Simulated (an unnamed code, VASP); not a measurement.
# One calculation of Ti3Sn, two programs

INCAR

```
ALGO = Normal
EDIFF = 1E-6
ENCUT = 520
GGA = CA
ISIF = 2
ISMEAR = -1
LASPH = T
LCHARG = F
LREAL = F
LWAVE = F
NBANDS = 33
NELM = 100
PREC = Accurate
SIGMA = 0.05
```

KPOINTS

```
k-points
0
Gamma
  4 4 4
```

The input POSCAR:

```
Ti3Sn
1.0
    4.1569290000      0.0000000000      0.0000000000
    0.0000000000      4.1569290000      0.0000000000
    0.0000000000      0.0000000000      4.1569290000
Ti Sn
3 1
Direct
    0.4946239301      0.5088328853      0.0072150342
    0.4902869620     -0.0292686179      0.5150119763
    0.0129050955      0.4908687143      0.5199125830
   -0.0064662877      0.0187802084      0.0146456763
```

Input for the unnamed code:

```yaml
crystal:
  lattice:
    - [4.156929, 0.0, 0.0]
    - [0.0, 4.156929, 0.0]
    - [0.0, 0.0, 4.156929]
  atoms:
    - { symbol: Ti, position: [0.4946239301269108, 0.5088328852551688, 0.007215034165168947] }
    - { symbol: Ti, position: [0.49028696204553773, -0.02926861793408383, 0.5150119762553982] }
    - { symbol: Ti, position: [0.012905095523822728, 0.4908687142867274, 0.519912582983389] }
    - { symbol: Sn, position: [-0.006466287696479146, 0.018780208415656686, 0.01464567634968639] }
kpoints:
  mp_grid:
    grid: [4, 4, 4]
hamiltonian:
  xc: lda
scf:
  mixing:
    algorithm: broyden
    preconditioner: kerker_dos
  occupations:
    method: fermi_dirac
    width: 0.05
output:
  forces: true
```

Alike in both runs: task single point; functional LDA; k mesh 4 × 4 × 4; occupations fermi-dirac, width 0.05 eV; no spin polarisation.

|  | VASP | unnamed code |
| --- | --- | --- |
| version | VASP 6.6.1 | unnamed code |
| potentials or method | VASP PAW LDA potentials, release 64 (Ti_sv, Sn_d) | plane waves, PAW |
| plane-wave cutoff (eV) | 520 | 420 |
| valence electrons in the cell | 50 | 50 |

The unnamed code gave:

- rms of the force components (eV/Å): 0.348

Question: Which values does VASP return?

Answer: rms of the force components (eV/Å): 0.349.

LDA's correlation is that of Perdew and Zunger in VASP and of Perdew and Wang (1992) in the unnamed code. Atom by atom the forces differ by 0.002 eV/Å (rms over components).

The k mesh is coarse, so the values compare programs but aren't converged.
